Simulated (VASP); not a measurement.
Sn3Te, 4 atoms in the cell. It takes space group Pm-3m (No. 221, cubic). Conventional cell: a = 4.866 Å, b = 4.866 Å, c = 4.866 Å, α = 90.00°, β = 90.00°, γ = 90.00°. Sn (site symmetry 4/mmm) has 8 Sn at 3.44 Å and 4 Te at 3.44 Å within 4.5 Å. Te (site symmetry m-3m) has 12 Sn at 3.44 Å within 4.5 Å. 

| Item | Value |
| --- | --- |
| Program | VASP 6.6.1 |
| Task | relaxation of volume and atoms at fixed shape |
| Functional | PBE |
| Potentials or basis | VASP PAW PBE potentials, release 64 (Sn_d, Te) |
| Cutoff | 500 eV |
| k mesh | 4 × 4 × 4 |
| Occupations | gaussian, width 0.1 eV |
| Spin | no spin polarisation |
| Dipole correction | no |
| Further INCAR settings | ALGO = Normal; EDIFF = 1e-07; IBRION = 2; EDIFFG = -0.03; NSW = 50; ISIF = 8 |

Potentials or basis: VASP PAW PBE potentials, release 64 (Sn_d, Te).

Launch:

```bash
$ cat potpaw_PBE.64/Sn_d/POTCAR potpaw_PBE.64/Te/POTCAR > POTCAR
$ mpirun -np 1 vasp_std > vasp.out
```

Hardware: 1 thread of Intel Xeon 8481C (shared host).

Estimate the wall time of this run.

Wall time 34 s on 1 thread of Intel Xeon 8481C, on a shared host, peak memory 0.21 GiB. Counts: scf iterations 13, k points 10, ion steps 1.
